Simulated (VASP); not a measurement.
InSb3: single point with RPBE+D3(BJ)

InSb3:

```xyz
4
Lattice="0.0000 3.7946 3.7946 3.7946 0.0000 3.7946 3.7946 3.7946 0.0000" Properties=species:S:1:pos:R:3 pbc="T T T"
In    0.0000    0.0000    0.0000
Sb    1.8973    1.8973    1.8973
Sb    5.6918    5.6918    5.6918
Sb    3.7946    3.7946    3.7946
```

```
Program                : VASP 6.6.1
Task                   : single point
Functional             : RPBE
Dispersion             : D3(BJ)
Potentials or basis    : VASP PAW PBE potentials, release 64 (In_d, Sb)
Cutoff                 : 500 eV
k mesh                 : 10 × 10 × 10
Occupations            : gaussian, width 0.1 eV
Spin                   : no spin polarisation
Dipole correction      : no
Further INCAR settings : ALGO = Normal; EDIFF = 1e-06; NBANDS = 22
```

```
Pressure                   : -20.7 GPa
Band gap on the k mesh     : zero (bands 14 and 15 overlap by 3.36 eV)
Dispersion energy per atom : -2.268 eV
```

Levels at points of the mesh, in eV from the Fermi level:
| k point | band 11 | band 12 | band 13 | band 14 | band 15 | band 16 | band 17 | band 18 |
| --- | --- | --- | --- | --- | --- | --- | --- | --- |
| (0.00, 0.00, 0.00) | -2.48 | -2.36 | -2.36 | -2.36 | -2.24 | -0.67 | -0.67 | -0.67 |
| (0.50, 0.00, 0.00) | -3.42 | -2.60 | -2.60 | -0.22 | -0.05 | 1.94 | 1.94 | 3.07 |
| (0.50, 0.50, 0.00) | -5.05 | 0.38 | 0.90 | 0.90 | 1.28 | 1.72 | 1.84 | 1.84 |

It took 71 s on 1 thread of Intel(R) Xeon(R) Platinum 8259CL CPU @ 2.50GHz (Skylake/Cascade Lake) (shared host), peak memory 0.3 GiB.

Caveat: the cell stands under tension; the dispersion term is far too large for a dense solid, which distorts pressure and volume; the PAW data sets were made with another functional, which shifts forces and pressure a little; spin-orbit coupling is left out, which moves the levels of the heavy elements.
